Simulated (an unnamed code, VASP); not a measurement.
# TiS2: VASP beside the unnamed code

```
CELL_PARAMETERS angstrom
3.36850 0.00000 0.00000
-1.68425 2.91724 0.00000
0.00000 0.00000 20.86496
ATOMIC_POSITIONS crystal
S 0.20825 0.41650 0.43135
S 0.54158 0.08316 0.56865
Ti 0.87449 0.74898 0.50000
```

Alike in both runs: functional PBE; dispersion D3(BJ); k mesh 9 × 9 × 1; occupations gaussian, width 0.05 eV; no spin polarisation.

The unnamed code relaxed the structure, and its values are those at the end. VASP's run is a single point on that final structure, the one shown.

```csv
,VASP,unnamed code
version,VASP 6.6.1,unnamed code
potentials or method,"VASP PAW PBE potentials, release 64 (S, Ti_sv)","scalar-relativistic, plane waves, PAW"
plane-wave cutoff (eV),400,420
valence electrons in the cell,24,24
```

The unnamed code gave:

| Quantity | Value |
| --- | --- |
| gap on the k mesh at the Fermi level (eV) | none |
| rms of the force components (eV/Å) | 0.011 |

**Question.** Estimate VASP's values.

**Answer.** gap on the k mesh at the Fermi level (eV): none; rms of the force components (eV/Å): 0.018.

A gap of «none» marks a metal or a gap that the smearing closes.

Cost of the runs:

|  | VASP | unnamed code |
| --- | --- | --- |
| wall time | not given | 24 s |
| run on | 1 core | 1 thread |
| processor | Intel Xeon 8259CL | Arm Neoverse N1 |
| launch command | `mpirun -np 1 vasp_std > vasp.out` | `dft run input.yaml --threads 1 --pin off --max-ram 2211MiB --backend cpu --events-out ev --progress --plain --runs-dir out` |

Each time is that of a single run on a host shared with other jobs, which can slow it. The unnamed code's time covers its whole relaxation, of 2 steps. The unnamed code was a development build.
